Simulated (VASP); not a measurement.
A run of VASP 6.6.1 is set up as follows.

INCAR

```
  ALGO = Fast
  EDIFF = 1E-6
  ENCUT = 520
  GGA = PE
  ISIF = 2
  ISMEAR = 0
  LASPH = True
  LCHARG = False
  LREAL = False
  LWAVE = False
  NBANDS = 19
  NELM = 60
  PREC = Accurate
  SIGMA = 0.15
```

File KPOINTS:

```
k-points
0
Gamma
  24 24 10
```

POSCAR

```
Zn
1.0
    2.7847139656      0.0000000000      0.0000000000
   -1.3923569828      2.4116330365      0.0000000000
    0.0000000000      0.0000000000      4.9467000000
Zn
2
Direct
    0.3333333333      0.6666666667      0.2500000000
    0.6666666667      0.3333333333      0.7500000000
```

Potentials or basis: VASP PAW PBE potentials, release 64 (Zn).

Launch:

```console
$ cat potpaw_PBE.64/Zn/POTCAR > POTCAR
$ mpirun -np 1 vasp_std > vasp.out
```

Task: What does it give for the pressure?

Result: -5.4 GPa.

Task: Predict the band gap on the k mesh.

Result: Zero (bands 12 and 13 overlap by 4.10 eV).

Stress tensor (GPa, compression positive):
```
-6.08  0.00  0.00
 0.00 -6.08  0.00
 0.00  0.00 -4.07
```

Caveat: the cell differs from its parent crystal (strain +0.0450 x Voigt [1, 1, 0, 0, 0, 0]); the cell stands under tension.

The PBE single point behind this (2 atoms in its input) needed 3.9 min of wall time on one MPI rank of Intel Xeon 8259CL. The host was shared, so the time is rough.
